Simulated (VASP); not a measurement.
# InSe2 (P1) in VASP: a series of runs, part 3 of 3

VASP 6.6.1.

### 4 Single point, PBEsol

INCAR

```
  ALGO = Normal
  EDIFF = 1E-6
  ENCUT = 520
  GGA = PS
  ISIF = 2
  ISMEAR = 0
  LASPH = True
  LCHARG = True
  LELF = True
  LREAL = False
  LVHAR = True
  LWAVE = False
  NBANDS = 34
  NELM = 80
  PREC = Accurate
  SIGMA = 0.1
```

KPOINTS

```
k-points
0
Gamma
  1 1 1
```

POSCAR

```
InSe2
1.0
    3.9270757533     -0.0518420432      0.0414956638
   -0.0518420432      3.8601552368      0.0138576913
    0.1025565645      0.0342492945      9.6935395270
In Se
2 4
Direct
    0.0207369997      0.5039957392      0.7064070105
    0.5041949102      0.0298992359      0.2829245330
   -0.0061395236      0.5209272203      0.3768776956
    0.4822992083      0.0548078754      0.6293459235
   -0.0215138425     -0.0364804405      0.0043115832
    0.4989402611      0.4646776662     -0.0147760375
```

Potentials or basis: VASP PAW PBE potentials, release 64 (In_d, Se).

Run with:

```bash
$ cat potpaw_PBE.64/In_d/POTCAR potpaw_PBE.64/Se/POTCAR > POTCAR
$ mpirun -np 1 vasp_gam > vasp.out
```

OUTCAR:

```text
EDIFF = 1E-6
   ENCUT = 520
   GGA = PS
   ISIF = 2
   ISMEAR = 0
   LASPH = True
   LREAL = False
   NELM = 80
   PREC = Accurate

 ion  position               nearest neighbor table
   1  0.021  0.504  0.706-   4 2.64   4 2.82   4 2.84   4 3.14   3 3.20   6 3.33   6 3.36   5 3.40

   2  0.504  0.030  0.283-   3 2.83   3 2.90   3 2.93   3 2.94   5 3.26   6 3.33   4 3.36
   3  0.994  0.521  0.377-   2 2.83   2 2.90   2 2.93   2 2.94   1 3.20
   4  0.482  0.055  0.629-   1 2.64   1 2.82   1 2.84   1 3.14   2 3.36
   5  0.978  0.964  0.004-   6 2.67   6 2.74   6 2.78   2 3.26   1 3.40
   6  0.499  0.465  0.985-   5 2.67   5 2.74   5 2.78   1 3.33   2 3.33   1 3.36

  LATTYP: Found a triclinic cell.
 ALAT       =     3.8605282132
 B/A-ratio  =     3.2211323283
 C/A-ratio  =     1.0173833521
 COS(alpha) =     0.0000624505
 COS(beta)  =     0.0265869203
 COS(gamma) =     0.6263410111

  Lattice vectors:

 A1 = (   0.0518420432,  -3.8601552368,  -0.0138576913)
 A2 = (   0.0011275219,  -7.7545597681,  -9.7212549096)
 A3 = (   3.9270757533,  -0.0518420432,   0.0414956638)

Analysis of symmetry for initial positions (statically):
=====================================================================
 Subroutine PRICEL returns:
 Original cell was already a primitive cell.

 Routine SETGRP: Setting up the symmetry group for a
 triclinic supercell.

 Subroutine GETGRP returns: Found  1 space group operations
 (whereof  1 operations were pure point group operations)
 out of a pool of  2 trial point group operations.

The static configuration has the point symmetry C_1 .

Analysis of symmetry for dynamics (positions and initial velocities):
=====================================================================
 Subroutine PRICEL returns:
 Original cell was already a primitive cell.

 Routine SETGRP: Setting up the symmetry group for a
 triclinic supercell.

 Subroutine GETGRP returns: Found  1 space group operations
 (whereof  1 operations were pure point group operations)
 out of a pool of  2 trial point group operations.

The dynamic configuration has the point symmetry C_1 .

 Subroutine INISYM returns: Found  1 space group operations
 (whereof  1 operations are pure point group operations),
 and found     1 'primitive' translations

----------------------------------------------------------------------------------------

                                     Primitive cell

  volume of cell :     146.9011

  direct lattice vectors                    reciprocal lattice vectors
     3.927075753 -0.051842043  0.041495664     0.254716292  0.003430568 -0.002706991
    -0.051842043  3.860155237  0.013857691     0.003430568  0.259106429 -0.000951772
     0.102556565  0.034249294  9.693539527    -0.001095282 -0.000385099  0.103174441

  length of vectors
     3.927637134  3.860528213  9.694142532     0.254753776  0.259130886  0.103180973

  position of ions in fractional coordinates (direct lattice)
     0.020737000  0.503995739  0.706407011
     0.504194910  0.029899236  0.282924533
     0.993860476  0.520927220  0.376877696
     0.482299208  0.054807875  0.629345923
     0.978486158  0.963519560  0.004311583
     0.498940261  0.464677666  0.985223963

  ion indices of the primitive-cell ions
   primitive index   ion index
                 1           1
                 2           2
                 3           3
                 4           4
                 5           5
                 6           6

----------------------------------------------------------------------------------------

 KPOINTS: k-points

Automatic generation of k-mesh.
 Grid dimensions read from file:
 generate k-points for:    1    1    1

 Generating k-lattice:

  Cartesian coordinates                     Fractional coordinates (reciprocal lattice)
     0.254716292  0.003430568 -0.002706991     1.000000000  0.000000000  0.000000000
     0.003430568  0.259106429 -0.000951772    -0.000000000  1.000000000 -0.000000000
    -0.001095282 -0.000385099  0.103174441     0.000000000 -0.000000000  1.000000000

  Length of vectors
     0.254753776  0.259130886  0.103180973

  Shift w.r.t. Gamma in fractional coordinates (k-lattice)
     0.000000000  0.000000000  0.000000000

 Subroutine IBZKPT returns following result:
 ===========================================

 Found      1 irreducible k-points:

 Following reciprocal coordinates:
            Coordinates               Weight
  0.000000  0.000000  0.000000      1.000000
   k-points           NKPTS =      1   k-points in BZ     NKDIM =      1   number of bands    NBANDS=     34
   number of dos      NEDOS =    301   number of ions     NIONS =      6
   total plane-waves  NPLWV =  64800
   dimension x,y,z NGX =    30 NGY =   30 NGZ =   72
   dimension x,y,z NGXF=    60 NGYF=   60 NGZF=  144
   ions per type =               2   4
   NGX,Y,Z   is equivalent  to a cutoff of  12.70, 12.92, 12.35 a.u.
   NGXF,Y,Z  is equivalent  to a cutoff of  25.40, 25.84, 24.69 a.u.
 SYSTEM =  unknown system
   PREC   = accura    normal or accurate (medium, high low for compatibility)
   ISTART =      0    job   : 0-new  1-cont  2-samecut
   ICHARG =      2    charge: 1-file 2-atom 10-const
   ISPIN  =      1    spin polarized calculation?
   LNONCOLLINEAR =      F non collinear calculations
   LSORBIT =      F    spin-orbit coupling
   LASPH  =      T    aspherical Exc in radial PAW
   ENCUT  =  520.0 eV  38.22 Ry    6.18 a.u.   7.30  7.18 18.02*2*pi/ulx,y,z
   NELM   =     80;   NELMIN=  2; NELMDL= -5     # of ELM steps
   EDIFF  = 0.1E-05   stopping-criterion for ELM
   LREAL  =      F    real-space projection
   EDIFFG = 0.1E-04   stopping-criterion for IOM
   NSW    =      0    number of steps for IOM
   IBRION =     -1    ionic relax: 0-MD 1-quasi-New 2-CG
   NFREE  =      0    steps in history (QN), initial steepest desc. (CG)
   ISIF   =      2    stress and relaxation
   ISYM   =      2    0-nonsym 1-usesym 2-fastsym
   POTIM  = 0.5000    time-step for ionic-motion
   TEBEG  =    0.0;   TEEND  =   0.0 temperature during run
   PSTRESS=    0.0 pullay stress
   NELECT =      50.0000    total number of electrons
   NUPDOWN=      -1.0000    fix difference up-down
   EMIN   =  10.00;   EMAX   =-10.00  energy-range for DOS
   EFERMI =   0.00;   METHOD = LEGACY
   ISMEAR =     0;   SIGMA  =   0.10  broadening in eV -4-tet -1-fermi 0-gaus
   EFERMI_NEDOS =   21; number of points for ismear=-14 and -15
   IALGO  =     38    algorithm
   IMIX   =      4    mixing-type and parameters
     AMIX     =   0.40;   BMIX     =  1.00
     AMIX_MAG =   1.60;   BMIX_MAG =  1.00
  volume/ion in A,a.u.               =      24.48       165.22
  Fermi-wavevector in a.u.,A,eV,Ry     =   1.143027  2.160008 17.776160  1.306511
  Thomas-Fermi vector in A             =   2.279723
   LORBIT       =      0    0 simple, 1 ext, 2 COOP (PROOUT), +10 PAW based schemes
   GGA     = PS    functional components
   LHFCALC =     F    Hartree Fock is set to
   AEXX    =    0.0000 exact exchange contribution
   IVDW    =     0    specifies the selected vdW correction
   LEPSILON=     F    determine dielectric tensor
   LRPA    =     F    only Hartree local field effects (RPA)
 non-spin polarized calculation
 Gauss-broadening in eV      SIGMA  =   0.10
  energy-cutoff  :      520.00
  volume of cell :      146.90
 maximum number of plane-waves:      1982
 NGX is ok and might be reduce to    30
   NGX = 15   NGY = 15   NGZ = 37

 number of electron      49.9999996 magnetization

 Free energy of the ion-electron system (eV)
  ---------------------------------------------------
  ext. energy  EPLUGINS =         0.00000000
  ---------------------------------------------------
  free energy    TOTEN  =       -15.11464116 eV

  energy without entropy =      -15.10572772  energy(sigma->0) =      -15.11018444

 E-fermi :   5.0675     XC(G=0):  -9.8978

 val. band max:        4.9081602353   @ k =   0.0000   0.0000   0.0000
 cond. band min:       5.2268068809   @ k =   0.0000   0.0000   0.0000
 fundamental gap:      0.3186466455
 Fermi energy:         5.0674835582

 k-point     1 :       0.0000    0.0000    0.0000
  band No.  band energies     occupation
      1     -12.1051      2.00000
      2      -8.6991      2.00000
      3      -8.6249      2.00000
      4      -8.5685      2.00000
      5      -8.5596      2.00000
      6      -8.5508      2.00000
[... 26 lines left out ...]
     33      10.6683      0.00000
     34      11.0682      0.00000

------------------------ aborting loop because EDIFF is reached ----------------------------------------

  FORCE on cell =-STRESS in cart. coord.  units (eV):
  Direction    XX          YY          ZZ          XY          YZ          ZX
  --------------------------------------------------------------------------------------
  -------------------------------------------------------------------------------------
  Total       19.6067335     17.1833431     -0.9365007      2.2429343      1.2078143     -0.7420805
  in kB      213.8409651    187.4102418    -10.2139505     24.4625771     13.1730343     -8.0935056
  external PRESSURE =     130.3457522 kB  Pullay stress =       0.0000000 kB

 VOLUME and BASIS-vectors are now :
 -----------------------------------------------------------------------------
  energy-cutoff  :      520.00
  volume of cell :      146.90
      direct lattice vectors                 reciprocal lattice vectors
     3.927075753 -0.051842043  0.041495664     0.254716292  0.003430568 -0.002706991
    -0.051842043  3.860155237  0.013857691     0.003430568  0.259106429 -0.000951772
     0.102556565  0.034249294  9.693539527    -0.001095282 -0.000385099  0.103174441

 POSITION                                       TOTAL-FORCE (eV/Angst)
 -----------------------------------------------------------------------------------
      0.12775      1.96862      6.85543        -1.084165      1.351279     -2.688876
      2.00748      0.09897      2.76388        -0.169685     -0.119800      2.985489
      3.91461      1.97224      3.70174         0.077210      0.241074     -0.069735
      1.95573      0.20812      6.12136         1.199527     -1.424634     -0.245835
      3.79308      3.66876      0.09575         0.409740      0.093167      0.167678
      2.03633      1.80161      9.57745        -0.432627     -0.141087     -0.148721
 -----------------------------------------------------------------------------------
    total drift:                               -0.000601      0.000064     -0.000585

  FREE ENERGIE OF THE ION-ELECTRON SYSTEM (eV)
  ---------------------------------------------------
  free  energy   TOTEN  =       -15.1146411614 eV

  energy  without entropy=      -15.1057277209  energy(sigma->0) =      -15.11018444
```

Wall time 24 s (1 thread of Intel Xeon 8481C, shared host); peak memory 0.22 GiB.

What came out:

* Free energy: -15.1146 eV
* Pressure: 13.0 GPa
* Largest force: 3.199 eV/Å

Forces in eV/Å, atoms in the order of the input:
```
In  -1.084  1.351 -2.689
In  -0.170 -0.120  2.985
Se   0.077  0.241 -0.070
Se   1.200 -1.425 -0.246
Se   0.410  0.093  0.168
Se  -0.433 -0.141 -0.149
```

Stress tensor (GPa, compression positive):
```
21.38  2.45 -0.81
 2.45 18.74  1.32
-0.81  1.32 -1.02
```

Caveat: the k points lie up to 1.63 Å⁻¹ apart, too coarse for converged energies, forces and pressures; the PAW data sets were made with another functional, which shifts forces and pressure a little; spin-orbit coupling is left out, which moves the levels of the heavy elements.

### 5 Single point, PBEsol

INCAR

```
ALGO = Normal
EDIFF = 1E-6
ENCUT = 520
GGA = PS
ISIF = 2
ISMEAR = 0
LASPH = T
LCHARG = F
LREAL = F
LWAVE = F
NBANDS = 34
NELM = 100
PREC = Accurate
SIGMA = 0.1
```

KPOINTS

```
k-points
0
Gamma
  2 2 1
```

POSCAR is that of step 4.

Run with:

```bash
$ cat potpaw_PBE.64/In_d/POTCAR potpaw_PBE.64/Se/POTCAR > POTCAR
$ mpirun -np 1 vasp_std > vasp.out
```

Wall time 41 s (1 thread of Intel Xeon 8481C, shared host); peak memory 0.24 GiB.

Results (log left out):

* Free energy: -22.0633 eV
* Pressure: -1.0 GPa
* Largest force: 0.652 eV/Å
* Band gap on the k mesh: zero (bands 25 and 26 overlap by 1.06 eV)

Forces on the atoms (eV/Å):
```
In  -0.414  0.493  0.103
In  -0.058  0.016  0.065
Se   0.061  0.039 -0.167
Se   0.437 -0.466 -0.125
Se   0.227 -0.332 -0.182
Se  -0.254  0.249  0.306
```

Stress tensor (GPa, compression positive):
```
 2.33 -0.01 -0.42
-0.01 -0.20  0.72
-0.42  0.72 -5.14
```

Levels at points of the mesh, in eV from the Fermi level:
```
           k point  band 22  band 23  band 24  band 25  band 26  band 27  band 28  band 29
(0.00, 0.00, 0.00)    -1.06    -0.76    -0.51     0.98     1.70     3.47     4.12     4.37
(0.50, 0.00, 0.00)    -0.36    -0.06    -0.05     0.00     0.04     2.11     2.52     4.04
(0.00, 0.50, 0.00)    -0.84    -0.30    -0.20    -0.13    -0.06     2.32     2.60     3.81
(0.50, 0.50, 0.00)    -2.44    -0.77    -0.60    -0.29    -0.08     3.28     3.46     4.33
```

Caveat: the k points lie up to 0.81 Å⁻¹ apart, too coarse for converged energies and pressures of a metal; the PAW data sets were made with another functional, which shifts forces and pressure a little; spin-orbit coupling is left out, which moves the levels of the heavy elements.

### 6 The runs side by side

```tsv
k mesh	gap on the mesh (eV)	pressure (GPa)	largest force (eV/Å)
8 × 8 × 4	none	-3.2	0.65
1 × 1 × 1	-	13.0	3.20
2 × 2 × 1	none	-1.0	0.65
```

Alike in all rows: task single point; level PBEsol; potentials or basis VASP PAW PBE potentials, release 64 (In_d, Se); no spin polarisation; cell as given; cutoff (eV) 520; smearing gaussian 0.1 eV.

Caveats: some runs use coarse meshes; the PAW data sets were made with another functional, which shifts forces and pressure a little; spin-orbit coupling is left out, which moves the levels of the heavy elements; the cell stands under tension (at least some runs).

Total energies depend on the potentials used, so only differences within one code and one set of settings carry meaning.

The gap in the log of VASP goes by the Fermi energy; the results here count the filled bands.